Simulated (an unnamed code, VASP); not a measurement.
## One calculation of H, two programs

```
CELL_PARAMETERS angstrom
3.84013 0.00000 0.00000
-1.92007 3.32565 0.00000
0.00000 0.00000 5.04666
ATOMIC_POSITIONS crystal
H 0.33333 0.66667 0.17650
H 0.66667 0.33333 0.67650
H 0.66667 0.33333 0.82350
H 0.33333 0.66667 0.32350
```

Alike in both runs: task single point; functional PBE; k mesh 6 × 6 × 4; occupations gaussian, width 0.1 eV; no spin polarisation.

|  | VASP | unnamed code |
| --- | --- | --- |
| version | VASP 6.6.1 | unnamed code |
| potentials or method | VASP PAW PBE potentials, release 64 (H) | scalar-relativistic, plane waves, PAW |
| plane-wave cutoff (eV) | 500 | 420 |
| valence electrons in the cell | 4 | 4 |

|  | VASP | unnamed code | unnamed code less VASP |
| --- | --- | --- | --- |
| gap on the k mesh at the Fermi level (eV) | 9.40 | 9.40 | -0.001 |
| least direct gap on the mesh (eV) | 9.40 | 9.40 | -0.001 |
| pressure (GPa) | 0.2 | 0.4 | +0.21 |
| traceless stress, the component that is largest in VASP (GPa) | 0.71 | 0.77 | +0.059 |
| rms of the force components (eV/Å) | 0.174 | 0.180 | +0.0057 |

Atom by atom the forces differ by 0.006 eV/Å (rms over components). The functional is the same, so the differences come from potentials, cutoffs and numerics.

How long it took:

- unnamed code: 0.95 s of wall time on 1 thread of an Arm Neoverse V1, started by `dft run input.yaml --threads 1 --pin off --max-ram 2560MiB --backend cpu --events-out ev --progress --plain --runs-dir out`.

Each run was timed once on a shared host, so it is rough. A run may also have computed things that aren't shown. The unnamed code was a development build.
